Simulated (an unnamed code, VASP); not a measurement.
**B3O in VASP and in the unnamed code**

```
CELL_PARAMETERS angstrom
-1.44724 1.44724 3.23280
1.44724 -1.44724 3.23280
1.44724 1.44724 -3.23280
ATOMIC_POSITIONS crystal
B 0.50000 0.50000 0.00000
B 0.25000 0.75000 0.50000
B 0.75000 0.25000 0.50000
O 0.00000 0.00000 0.00000
```

Alike in both runs: task relaxation of cell and atoms; functional PBE; k mesh 8 × 8 × 8; occupations gaussian, width 0.1 eV; no spin polarisation.

```csv
,VASP,unnamed code
version,VASP 6.6.1,unnamed code
potentials or method,"VASP PAW PBE potentials, release 64 (B_h, O_h)","scalar-relativistic, plane waves, PAW"
plane-wave cutoff (eV),1340,420
valence electrons in the cell,15,15
```

|  | VASP | unnamed code | unnamed code less VASP |
| --- | --- | --- | --- |
| gap on the k mesh at the Fermi level, each at its own relaxed structure (eV) | none | none | - |
| relaxed volume (Å³/atom) | 7.54 | 8.37 | +0.840 |
| relaxed length of the cell vector where the two differ most in proportion (Å) | 5.450 | 5.981 | +0.5307 |

A gap of «none» marks a metal or a gap that the smearing closes. One of these differences is far larger than is usual between the two programs; its cause wasn't traced.

The k mesh is coarse, so the values compare programs but aren't converged.

Cost of the runs:

- unnamed code: 51 s of wall time on 1 thread of an Arm Neoverse V1, started by `dft run input.yaml --threads 1 --pin off --max-ram 2560MiB --backend cpu --events-out ev --progress --plain --runs-dir out`.

Each run was timed once on a shared host, so it is rough. The unnamed code's time covers its whole relaxation, of 25 steps. The unnamed code was a development build.
